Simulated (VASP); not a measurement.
# NaCl (Fm-3m) in VASP: a series of runs

NaCl is run at these levels: PBEsol; tasks: elastic constants.

Program: VASP 6.6.1. These are calculated values, not measurements. Logs are shortened: lines on timing, memory, paths and dates and some standing lists are left out, and cuts for length are marked.

### 1 The cell of the first run

Symmetry: Fm-3m, No. 225, cubic system. Conventional cell: a = 5.535 Å, b = 5.535 Å, c = 5.535 Å, α = 90.00°, β = 90.00°, γ = 90.00°. Within 3.6 Å of Na (site symmetry m-3m) lie 6 Cl at 2.77 Å. Within 3.6 Å of Cl (site symmetry m-3m) lie 6 Na at 2.77 Å.

### 2 Elastic constants, PBEsol

Contents of INCAR:

```
PREC = Accurate
ENCUT = 600
EDIFF = 1E-8
ISMEAR = 0
SIGMA = 0.01
LREAL = F
LASPH = T
NELM = 80
ALGO = Normal
ISIF = 3
LWAVE = F
LCHARG = F
GGA = PS
IBRION = 6
NFREE = 2
POTIM = 0.015
NSW = 1
```

Contents of KPOINTS:

```
Automatic mesh
0
Gamma
  8 8 8
```

Contents of POSCAR:

```
NaCl
1.0
    0.0000000000      2.7673709726      2.7673709726
    2.7673709726      0.0000000000      2.7673709726
    2.7673709726      2.7673709726      0.0000000000
Na Cl
1 1
Direct
    0.0000000000      0.0000000000      0.0000000000
    0.5000000000      0.5000000000      0.5000000000
```

Potentials or basis: VASP PAW PBE potentials, release 64 (Na_pv, Cl).

Launch:

```console
$ cat potpaw_PBE.64/Na_pv/POTCAR potpaw_PBE.64/Cl/POTCAR > POTCAR
$ mpirun -np 1 vasp_std > vasp.out
```

OUTCAR:

```text
PREC = Accurate
   ENCUT = 600
   EDIFF = 1E-8
   ISMEAR = 0
   LREAL = F
   LASPH = T
   NELM = 80
   ISIF = 3
   GGA = PS
   IBRION = 6
   NFREE = 2
   POTIM = 0.015
   NSW = 1

 ion  position               nearest neighbor table
   1  0.000  0.000  0.000-
   2  0.500  0.500  0.500-

  LATTYP: Found a face centered cubic cell.
 ALAT       =     5.5347419452

  Lattice vectors:

 A1 = (   0.0000000000,   2.7673709726,   2.7673709726)
 A2 = (   2.7673709726,   0.0000000000,   2.7673709726)
 A3 = (   2.7673709726,   2.7673709726,   0.0000000000)

Analysis of symmetry for initial positions (statically):
=====================================================================
 Subroutine PRICEL returns:
 Original cell was already a primitive cell.

 Routine SETGRP: Setting up the symmetry group for a
 face centered cubic supercell.

 Subroutine GETGRP returns: Found 48 space group operations
 (whereof 48 operations were pure point group operations)
 out of a pool of 48 trial point group operations.

The static configuration has the point symmetry O_h .

Analysis of symmetry for dynamics (positions and initial velocities):
=====================================================================
 Subroutine PRICEL returns:
 Original cell was already a primitive cell.

 Routine SETGRP: Setting up the symmetry group for a
 face centered cubic supercell.

 Subroutine GETGRP returns: Found 48 space group operations
 (whereof 48 operations were pure point group operations)
 out of a pool of 48 trial point group operations.

The dynamic configuration has the point symmetry O_h .

 Subroutine INISYM returns: Found 48 space group operations
 (whereof 48 operations are pure point group operations),
 and found     1 'primitive' translations

----------------------------------------------------------------------------------------

                                     Primitive cell

  volume of cell :      42.3869

  direct lattice vectors                    reciprocal lattice vectors
     0.000000000  2.767370973  2.767370973    -0.180676897  0.180676897  0.180676897
     2.767370973  0.000000000  2.767370973     0.180676897 -0.180676897  0.180676897
     2.767370973  2.767370973  0.000000000     0.180676897  0.180676897 -0.180676897

  length of vectors
     3.913653562  3.913653562  3.913653562     0.312941565  0.312941565  0.312941565

  position of ions in fractional coordinates (direct lattice)
     0.000000000  0.000000000  0.000000000
     0.500000000  0.500000000  0.500000000

  ion indices of the primitive-cell ions
   primitive index   ion index
                 1           1
                 2           2

----------------------------------------------------------------------------------------

 KPOINTS: Automatic mesh

Automatic generation of k-mesh.
 Grid dimensions read from file:
 generate k-points for:    8    8    8

 Generating k-lattice:

  Cartesian coordinates                     Fractional coordinates (reciprocal lattice)
    -0.022584612  0.022584612  0.022584612     0.125000000  0.000000000  0.000000000
     0.022584612 -0.022584612  0.022584612     0.000000000  0.125000000  0.000000000
[... 105 lines left out ...]
  free energy    TOTEN  =        -6.99312172 eV

  energy without entropy =       -6.99312172  energy(sigma->0) =       -6.99312172

------------------------ aborting loop because EDIFF is reached ----------------------------------------

  FORCE on cell =-STRESS in cart. coord.  units (eV):
  Direction    XX          YY          ZZ          XY          YZ          ZX
  --------------------------------------------------------------------------------------
  -------------------------------------------------------------------------------------
  Total        0.2854711      0.2854711      0.2854711     -0.0000000     -0.0000000      0.0000000
  in kB       10.7904744     10.7904744     10.7904744     -0.0000000     -0.0000000      0.0000000
  external PRESSURE =      10.7904744 kB  Pullay stress =       0.0000000 kB
[... 89 lines left out ...]
  FREE ENERGIE OF THE ION-ELECTRON SYSTEM (eV)
  ---------------------------------------------------
  free  energy   TOTEN  =        -6.9867275710 eV

  energy  without entropy=       -6.9867275710  energy(sigma->0) =       -6.98672757

[... ionic steps 4 to 14 ...]

--------------------------------------- Ionic step       15  -------------------------------------------

 number of electron      14.0000002 magnetization

------------------------ aborting loop because EDIFF is reached ----------------------------------------
[... 67 lines left out ...]
--------------------------------------- Ionic step       17  -------------------------------------------

 number of electron      14.0000002 magnetization

 Free energy of the ion-electron system (eV)
  ---------------------------------------------------
  ext. energy  EPLUGINS =         0.00000000
  ---------------------------------------------------
  free energy    TOTEN  =        -6.99292609 eV

  energy without entropy =       -6.99292609  energy(sigma->0) =       -6.99292609

 E-fermi :  -0.3984     XC(G=0):  -8.5850

 val. band max:       -0.4467263578   @ k =   0.0000   0.0000   0.0000
 cond. band min:       4.7002643477   @ k =   0.0000   0.0000   0.0000
 fundamental gap:      5.1469907055
 Fermi energy:        -0.3984155461

 k-point     1 :       0.0000    0.0000    0.0000
  band No.  band energies     occupation
      1     -20.9980      2.00000
      2     -20.9980      2.00000
      3     -20.9980      2.00000
      4     -13.2275      2.00000
      5      -0.4468      2.00000
      6      -0.4467      2.00000
      7      -0.4467      2.00000
      8       4.7003      0.00000
      9      10.6012      0.00000
     10      10.6012      0.00000
     11      10.6013      0.00000
[... 309 lines left out ...]
 k-point    24 :      -0.3750    0.2500    0.1250
  band No.  band energies     occupation
      1     -21.0300      2.00000
      2     -21.0088      2.00000
      3     -21.0037      2.00000
      4     -12.7812      2.00000
      5      -2.2973      2.00000
      6      -1.3118      2.00000
      7      -0.9143      2.00000
      8       7.8387      0.00000
      9       9.2290      0.00000
     10       9.8933      0.00000
     11      11.3810      0.00000

 [... further k-points ...]
[... 5 lines left out ...]
  --------------------------------------------------------------------------------------
  -------------------------------------------------------------------------------------
  Total        0.2880228      0.2850402      0.2850402      0.0000000     -0.0000000      0.0000000
  in kB       10.8869268     10.7741879     10.7741879      0.0000000     -0.0000000      0.0000000
  external PRESSURE =      10.8117675 kB  Pullay stress =       0.0000000 kB
[... 17 lines left out ...]
  FREE ENERGIE OF THE ION-ELECTRON SYSTEM (eV)
  ---------------------------------------------------
  free  energy   TOTEN  =        -6.9929260921 eV

  energy  without entropy=       -6.9929260921  energy(sigma->0) =       -6.99292609

 INTERNAL STRAIN TENSORS FROM STRAINED CELLS
 ============================================

 INTERNAL STRAIN TENSOR FOR ION    1 for displacements in x,y,z  (eV/Angst):
          X           Y           Z          XY          YZ          ZX
  --------------------------------------------------------------------------------
  x     0.00000    -0.00000     0.00000     0.00000     0.00000    -0.00000
  y     0.00000     0.00000    -0.00000    -0.00000     0.00000     0.00000
  z    -0.00000     0.00000     0.00000     0.00000    -0.00000     0.00000

 INTERNAL STRAIN TENSORS FROM DISPLACED ATOMS
 ============================================

 INTERNAL STRAIN TENSOR FOR ION    1 for displacements in x,y,z  (eV/Angst):
          X           Y           Z          XY          YZ          ZX
  --------------------------------------------------------------------------------
  x     0.00000     0.00000     0.00000     0.00000     0.00000     0.00000
  y     0.00000     0.00000     0.00000     0.00000     0.00000     0.00000
  z     0.00000     0.00000     0.00000     0.00000     0.00000     0.00000

 INTERNAL STRAIN TENSOR FOR ION    2 for displacements in x,y,z  (eV/Angst):
          X           Y           Z          XY          YZ          ZX
  --------------------------------------------------------------------------------
  x     0.00000     0.00000     0.00000     0.00000     0.00000     0.00000
  y     0.00000     0.00000     0.00000     0.00000     0.00000     0.00000
  z     0.00000     0.00000     0.00000     0.00000     0.00000     0.00000

 Eigenvectors and eigenvalues of the dynamical matrix
 ----------------------------------------------------

   1 f  =    5.509011 THz    34.614134 2PiTHz  183.760811 cm-1    22.783427 meV
             X         Y         Z           dx          dy          dz
      0.000000  0.000000  0.000000     0.000000    0.778697    0.000000
      2.767371  2.767371  2.767371     0.000000   -0.627401    0.000000
[... 21 lines left out ...]
   6 f/i=    0.001448 THz     0.009100 2PiTHz    0.048313 cm-1     0.005990 meV
             X         Y         Z           dx          dy          dz
      0.000000  0.000000  0.000000     0.000000    0.000000   -0.627401
      2.767371  2.767371  2.767371     0.000000    0.000000   -0.778697

--------------------------------------------------------------------------------------------------------

 ELASTIC MODULI CONTR FROM IONIC RELAXATION (kBar)
 Direction    XX          YY          ZZ          XY          YZ          ZX
 --------------------------------------------------------------------------------
 XX           0.0000      0.0000      0.0000      0.0000      0.0000      0.0000
 YY           0.0000      0.0000      0.0000      0.0000      0.0000      0.0000
 ZZ           0.0000      0.0000      0.0000      0.0000      0.0000      0.0000
 XY           0.0000      0.0000      0.0000      0.0000      0.0000      0.0000
 YZ           0.0000      0.0000      0.0000      0.0000      0.0000      0.0000
 ZX           0.0000      0.0000      0.0000      0.0000      0.0000      0.0000
 --------------------------------------------------------------------------------

 TOTAL ELASTIC MODULI (kBar)
 Direction    XX          YY          ZZ          XY          YZ          ZX
 --------------------------------------------------------------------------------
 XX         658.6894    118.5945    118.5945     -0.0000      0.0000      0.0000
 YY         118.5945    658.6894    118.5945      0.0000     -0.0000      0.0000
 ZZ         118.5945    118.5945    658.6894      0.0000      0.0000     -0.0000
 XY          -0.0000      0.0000      0.0000    121.3950     -0.0000      0.0000
 YZ           0.0000     -0.0000      0.0000     -0.0000    121.3950     -0.0000
 ZX           0.0000      0.0000     -0.0000      0.0000     -0.0000    121.3950
 --------------------------------------------------------------------------------
```

Wall time 3.3 min (1 thread of Intel Xeon 6975P-C (Granite Rapids), shared host); peak memory 0.27 GiB.

Results:

| Item | Value |
| --- | --- |
| Elastic constants C11, C12, C44 | 67, 13, 12 GPa |
| Voigt bulk modulus | 31 GPa |
| Highest phonon frequency at Γ, LO-TO splitting left out | 184 cm⁻¹ |

Phonon frequencies in cm⁻¹ (negative: imaginary):
```csv
q point,frequencies
"(0.000, 0.000, 0.000)",0 0 0 184 184 184
```

Elastic tensor in Voigt notation (GPa, in the Cartesian axes of the cell as first typed):
```
67 13 13  0  0  0
13 67 13  0  0  0
13 13 67  0  0  0
 0  0  0 12  0  0
 0  0  0  0 12  0
 0  0  0  0  0 12
```

Clamped-ion elastic tensor (GPa):
```
67 13 13  0  0  0
13 67 13  0  0  0
13 13 67  0  0  0
 0  0  0 12  0  0
 0  0  0  0 12  0
 0  0  0  0  0 12
```

Note on the elastic constants: the cell is under a pressure of 1.1 GPa, the mean of the first three numbers on OUTCAR's first "in kB" line. By the convention of its IBRION = 6 tables, VASP leaves the pressure out of the nine constants of the upper-left block (C11, C12, …, C33). The slopes of stress against strain, which give the moduli and decide stability, include it. So 1.1 GPa was added to those nine, and the others, such as C44, are unchanged. That makes C11 67 GPa in place of 66, and the Voigt bulk modulus 31 GPa in place of 30. The table in the OUTCAR excerpt is as VASP printed it.

Caveat: the cell is under stress, which shifts elastic constants; the PAW data sets were made with another functional, which shifts forces and pressure a little.

(Continued in part 2 of 2.)
